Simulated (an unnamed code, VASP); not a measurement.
BeZnTeO: VASP beside the unnamed code

```
CELL_PARAMETERS angstrom
4.70672 0.00000 0.00000
-2.35336 4.07614 0.00000
0.00000 0.00000 4.20478
ATOMIC_POSITIONS crystal
Be 0.66667 0.33333 0.50000
Zn 0.00000 0.00000 0.50000
Te 0.66667 0.33333 0.00000
O 0.33333 0.66667 0.50000
```

Alike in both runs: task relaxation of cell and atoms; functional PBE; k mesh 6 × 6 × 4; occupations gaussian, width 0.1 eV; no spin polarisation.

|  | VASP | unnamed code |
| --- | --- | --- |
| version | VASP 6.6.1 | unnamed code |
| potentials or method | VASP PAW PBE potentials, release 64 (Be, Zn, Te, O), cutoff 600 eV | scalar-relativistic, plane waves, PAW |
| valence electrons in the cell | 26 | 36 |

|  | VASP | unnamed code | unnamed code less VASP |
| --- | --- | --- | --- |
| gap on the k mesh at the Fermi level, each at its own relaxed structure (eV) | none | none | - |
| relaxed volume (Å³/atom) | 16.49 | 16.55 | +0.054 |
| relaxed cell length with the largest relative difference (Å) | 5.250 | 5.313 | +0.0631 |

A gap of «none» marks a metal or a gap that the smearing closes. VASP's potentials hold 26 valence electrons a cell and the unnamed code's 36, so a difference there can come from the potentials and not from the codes.

The k mesh is coarse, so the values compare programs but aren't converged. Neither program's run includes spin-orbit coupling. Noted on VASP's run: the volume moved by over 15 %.

How long it took:

- unnamed code: 90 s of wall time on 1 thread of an Intel Xeon at 2.7 GHz, started by `dft run input.yaml --threads 1 --pin off --max-ram 2560MiB --backend cpu --events-out ev --progress --plain --runs-dir out`.

Each time is that of a single run on a shared host, so it is rough. The unnamed code's time covers its whole relaxation, of 14 steps. The unnamed code was a development build.
